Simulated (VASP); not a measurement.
# InP (F-43m) in VASP: further runs, part 2 of 2

VASP 6.6.1. Earlier steps stand in the parts before.

### 5 Relaxation of cell and atoms, LDA

INCAR

```
SYSTEM = InP
PREC = Accurate ; ENCUT = 500
EDIFF = 1E-7 ; ISMEAR = 0
SIGMA = 0.01 ; LREAL = .FALSE.
LASPH = .TRUE. ; NELM = 120
ALGO = Normal ; ISIF = 3
LWAVE = .FALSE. ; LCHARG = .FALSE.
GGA = CA ; IBRION = 2
NSW = 80 ; EDIFFG = -0.001
GGA_COMPAT = .FALSE. ; NELMIN = 4
```

KPOINTS

```
Automatic mesh
0
G
  10 10 10
  0 0 0
```

POSCAR

```
InP
1.0
    0.0000000000      2.9135471712      2.9135471712
    2.9135471712      0.0000000000      2.9135471712
    2.9135471712      2.9135471712      0.0000000000
In P
1 1
Direct
    0.0000000000      0.0000000000      0.0000000000
    0.7500000000      0.7500000000      0.7500000000
```

The run is started by

```console
$ cat potpaw_LDA.64/In_d/POTCAR potpaw_LDA.64/P/POTCAR > POTCAR
$ mpirun -np 1 vasp_std > vasp.out
```

Run time: 94 s. Hardware: 1 thread of Intel Xeon 8481C, shared host; peak memory 0.16 GiB.

It converged, with:

- Free energy: -9.6742 eV
- Relaxed volume: 24.74 Å³/atom
- Relaxed cell: a = 4.121 Å, b = 4.121 Å, c = 4.121 Å, α = 60.00°, β = 60.00°, γ = 60.00°
- Space group after relaxing (to 0.1 Å): F-43m (No. 216)
- Energy gained by relaxing: 0.0 meV/atom
- Ionic steps: 6
- Pressure after relaxing: 0.0 GPa
- Band gap on the k mesh: 0.60 eV

Final structure:
```cif
data_structure
_symmetry_space_group_name_H-M 'P 1'
_symmetry_Int_Tables_number 1
_cell_length_a 4.1209
_cell_length_b 4.1209
_cell_length_c 4.1209
_cell_angle_alpha 60.000
_cell_angle_beta 60.000
_cell_angle_gamma 60.000
_cell_volume 49.48
loop_
_atom_site_label
_atom_site_type_symbol
_atom_site_fract_x
_atom_site_fract_y
_atom_site_fract_z
_atom_site_occupancy
In1 In 0.00000 0.00000 0.00000 1
P1 P 0.75000 0.75000 0.75000 1
```

Levels at points of the mesh, in eV from the valence-band top:
```tsv
k point	band 6	band 7	band 8	band 9	band 10	band 11	band 12	band 13
(0.00, 0.00, 0.00)	-11.66	0.00	0.00	0.00	0.60	3.96	3.96	3.96
(0.50, 0.00, 0.00)	-9.85	-5.92	-1.02	-1.02	1.37	4.71	4.71	6.93
(0.50, 0.50, 0.00)	-9.16	-5.93	-2.42	-2.42	1.57	2.12	9.10	9.55
```

Caveat: semilocal functionals underestimate gaps, and a narrow one can read as zero; spin-orbit coupling is left out, which moves the levels of the heavy elements.

### 6 Single point, LDA

INCAR

```
ALGO     = Normal         # electronic algorithm
EDIFF    = 1E-6           # SCF threshold, eV
ENCUT    = 500            # plane-wave cutoff, eV
GGA      = CA             # functional
GGA_COMPAT= F            
ISIF     = 2              # what is computed and relaxed
ISMEAR   = 0              # smearing method
LASPH    = T              # aspherical terms in the spheres
LCHARG   = F              # write CHGCAR
LREAL    = F              # projectors in reciprocal space
LWAVE    = F              # write WAVECAR
NBANDS   = 16             # bands
NELM     = 120            # most SCF steps
PREC     = Accurate       # precision mode
SIGMA    = 0.01           # smearing width, eV
```

KPOINTS

```
k-points
0
Gamma
  10 10 10
```

POSCAR

```
InP
1.0
    0.0000000000      2.9135471588      2.9135471588
    2.9135471588      0.0000000000      2.9135471588
    2.9135471588      2.9135471588      0.0000000000
In P
1 1
Direct
    0.0000000000      0.0000000000      0.0000000000
    0.7500000000      0.7500000000      0.7500000000
```

Potentials or basis: VASP PAW LDA potentials, release 64 (In_d, P).

The run is started by

```console
$ cat potpaw_LDA.64/In_d/POTCAR potpaw_LDA.64/P/POTCAR > POTCAR
$ mpirun -np 1 vasp_std > vasp.out
```

OUTCAR:

```text
EDIFF = 1E-6
   ENCUT = 500
   GGA = CA
   ISIF = 2
   ISMEAR = 0
   LASPH = T
   LREAL = F
   NELM = 120
   PREC = Accurate

 ion  position               nearest neighbor table
   1  0.000  0.000  0.000-   2 2.52   2 2.52   2 2.52   2 2.52
   2  0.750  0.750  0.750-   1 2.52   1 2.52   1 2.52   1 2.52

  LATTYP: Found a face centered cubic cell.
 ALAT       =     5.8270943176

  Lattice vectors:

 A1 = (   0.0000000000,   2.9135471588,   2.9135471588)
 A2 = (   2.9135471588,   0.0000000000,   2.9135471588)
 A3 = (   2.9135471588,   2.9135471588,   0.0000000000)

Analysis of symmetry for initial positions (statically):
=====================================================================
 Subroutine PRICEL returns:
 Original cell was already a primitive cell.

 Routine SETGRP: Setting up the symmetry group for a
 face centered cubic supercell.

 Subroutine GETGRP returns: Found 24 space group operations
 (whereof 24 operations were pure point group operations)
 out of a pool of 48 trial point group operations.

The static configuration has the point symmetry T_d .

Analysis of symmetry for dynamics (positions and initial velocities):
=====================================================================
 Subroutine PRICEL returns:
 Original cell was already a primitive cell.

 Routine SETGRP: Setting up the symmetry group for a
 face centered cubic supercell.

 Subroutine GETGRP returns: Found 24 space group operations
 (whereof 24 operations were pure point group operations)
 out of a pool of 48 trial point group operations.

The dynamic configuration has the point symmetry T_d .

 Subroutine INISYM returns: Found 24 space group operations
 (whereof 24 operations are pure point group operations),
 and found     1 'primitive' translations

----------------------------------------------------------------------------------------

                                     Primitive cell
[... 109 lines left out ...]
   IMIX   =      4    mixing-type and parameters
     AMIX     =   0.40;   BMIX     =  1.00
     AMIX_MAG =   1.60;   BMIX_MAG =  1.00
  volume/ion in A,a.u.               =      24.73       166.90
  Fermi-wavevector in a.u.,A,eV,Ry     =   1.168782  2.208678 18.586266  1.366052
  Thomas-Fermi vector in A             =   2.305264
   LORBIT       =      0    0 simple, 1 ext, 2 COOP (PROOUT), +10 PAW based schemes
   GGA     = CA    functional components
   LHFCALC =     F    Hartree Fock is set to
   AEXX    =    0.0000 exact exchange contribution
   IVDW    =     0    specifies the selected vdW correction
   LEPSILON=     F    determine dielectric tensor
   LRPA    =     F    only Hartree local field effects (RPA)
 non-spin polarized calculation
 Gauss-broadening in eV      SIGMA  =   0.01
  energy-cutoff  :      500.00
  volume of cell :       49.46
 maximum number of plane-waves:      1279
   NGX = 15   NGY = 15   NGZ = 15

 number of electron      18.0000011 magnetization

 Free energy of the ion-electron system (eV)
  ---------------------------------------------------
  ext. energy  EPLUGINS =         0.00000000
  ---------------------------------------------------
  free energy    TOTEN  =        -9.67415710 eV

  energy without entropy =       -9.67415710  energy(sigma->0) =       -9.67415710

 E-fermi :   5.3037     XC(G=0):  -9.6862

 val. band max:        5.2022217730   @ k =   0.0000   0.0000   0.0000
 cond. band min:       5.8075752211   @ k =   0.0000   0.0000   0.0000
 fundamental gap:      0.6053534481
 Fermi energy:         5.3036818331

 k-point     1 :       0.0000    0.0000    0.0000
  band No.  band energies     occupation
      1      -9.0215      2.00000
      2      -9.0215      2.00000
      3      -9.0215      2.00000
      4      -8.8575      2.00000
      5      -8.8575      2.00000
      6      -6.4642      2.00000
[... 433 lines left out ...]
      3      -8.9356      2.00000
      4      -8.8967      2.00000
      5      -8.8288      2.00000
      6      -4.7224      2.00000
[... 8 lines left out ...]
     15      15.8376      0.00000
     16      17.9060      0.00000

 [... further k-points ...]

------------------------ aborting loop because EDIFF is reached ----------------------------------------

  FORCE on cell =-STRESS in cart. coord.  units (eV):
  Direction    XX          YY          ZZ          XY          YZ          ZX
  --------------------------------------------------------------------------------------
  -------------------------------------------------------------------------------------
  Total        0.0031317      0.0031317      0.0031317      0.0000000      0.0000000      0.0000000
  in kB        0.1014369      0.1014369      0.1014369      0.0000000      0.0000000      0.0000000
  external PRESSURE =       0.1014369 kB  Pullay stress =       0.0000000 kB

 VOLUME and BASIS-vectors are now :
 -----------------------------------------------------------------------------
  energy-cutoff  :      500.00
  volume of cell :       49.46
      direct lattice vectors                 reciprocal lattice vectors
     0.000000000  2.913547159  2.913547159    -0.171612118  0.171612118  0.171612118
     2.913547159  0.000000000  2.913547159     0.171612118 -0.171612118  0.171612118
     2.913547159  2.913547159  0.000000000     0.171612118  0.171612118 -0.171612118

 POSITION                                       TOTAL-FORCE (eV/Angst)
 -----------------------------------------------------------------------------------
      0.00000      0.00000      0.00000         0.000000      0.000000      0.000000
      4.37032      4.37032      4.37032        -0.000000     -0.000000     -0.000000
 -----------------------------------------------------------------------------------
    total drift:                                0.000000      0.000000      0.000000

  FREE ENERGIE OF THE ION-ELECTRON SYSTEM (eV)
  ---------------------------------------------------
  free  energy   TOTEN  =        -9.6741570987 eV

  energy  without entropy=       -9.6741570987  energy(sigma->0) =       -9.67415710
```

OSZICAR:

```text
N       E                     dE             d eps       ncg     rms          rms(c)
DAV:   1     0.109055735577E+03    0.10906E+03   -0.83163E+03  1528   0.125E+03
DAV:   2    -0.283418200975E+01   -0.11189E+03   -0.10700E+03  1704   0.293E+02
DAV:   3    -0.991838004450E+01   -0.70842E+01   -0.70547E+01  1912   0.728E+01
DAV:   4    -0.101093154694E+02   -0.19094E+00   -0.19088E+00  1992   0.130E+01
DAV:   5    -0.101175710224E+02   -0.82556E-02   -0.82554E-02  2160   0.224E+00    0.598E+00
DAV:   6    -0.972302057435E+01    0.39455E+00   -0.58555E-01  2440   0.128E+01    0.355E+00
DAV:   7    -0.967956743477E+01    0.43453E-01   -0.14185E-01  2184   0.307E+00    0.119E+00
DAV:   8    -0.967433003843E+01    0.52374E-02   -0.13426E-02  1928   0.133E+00    0.380E-01
DAV:   9    -0.967412897658E+01    0.20106E-03   -0.10064E-03  2096   0.330E-01    0.181E-01
DAV:  10    -0.967415596987E+01   -0.26993E-04   -0.15528E-04  2248   0.179E-01    0.101E-01
DAV:  11    -0.967415936429E+01   -0.33944E-05   -0.34662E-05  2296   0.905E-02    0.612E-02
DAV:  12    -0.967415708994E+01    0.22744E-05   -0.49138E-06  1840   0.157E-02    0.991E-03
DAV:  13    -0.967415709870E+01   -0.87678E-08   -0.48248E-07  1080   0.392E-03
   1 F= -.96741571E+01 E0= -.96741571E+01  d E =-.332241E-49
```

Run time: 33 s. Hardware: 1 thread of Intel Xeon 8481C, shared host; peak memory 0.17 GiB.

Results:

| Property | Result |
| --- | --- |
| Free energy | -9.6742 eV |
| Pressure | 0.0 GPa |
| Band gap on the k mesh | 0.61 eV |

Levels at points of the mesh, in eV from the valence-band top:
| k point | band 6 | band 7 | band 8 | band 9 | band 10 | band 11 | band 12 | band 13 |
| --- | --- | --- | --- | --- | --- | --- | --- | --- |
| (0.00, 0.00, 0.00) | -11.67 | 0.00 | 0.00 | 0.00 | 0.61 | 3.96 | 3.96 | 3.96 |
| (0.50, 0.00, 0.00) | -9.85 | -5.92 | -1.02 | -1.02 | 1.37 | 4.71 | 4.71 | 6.93 |
| (0.50, 0.50, 0.00) | -9.16 | -5.94 | -2.42 | -2.42 | 1.57 | 2.12 | 9.10 | 9.55 |

Caveat: semilocal functionals underestimate gaps, and a narrow one can read as zero; spin-orbit coupling is left out, which moves the levels of the heavy elements.

### 7 Summary

```tsv
task	cell	k mesh	smearing	gap on the mesh (eV)	pressure (GPa)
relaxation of cell and atoms	relaxed to -1 GPa from a = 4.120 Å, angles 60.0°, 2 atoms	10 × 10 × 10	gaussian 0.01 eV	0.52	-1.0
single point	a = 4.144 Å, angles 60.0°, 2 atoms	6 × 6 × 6	gaussian 0.1 eV	0.51	-1.2
relaxation of cell and atoms	relaxed from a = 4.120 Å, angles 60.0°, 2 atoms	10 × 10 × 10	gaussian 0.01 eV	0.60	0.0
single point	a = 4.120 Å, angles 60.0°, 2 atoms	10 × 10 × 10	gaussian 0.01 eV	0.61	0.0
```

Alike in all rows: level LDA; potentials or basis VASP PAW LDA potentials, release 64 (In_d, P); no spin polarisation; cutoff (eV) 500.

Caveats: semilocal functionals underestimate gaps, and a narrow one can read as zero; spin-orbit coupling is left out, which moves the levels of the heavy elements; the cell is relaxed towards a set pressure, so the run minimises the enthalpy, not the energy (at least some runs).

Absolute energies hang on the potentials; compare differences alone.
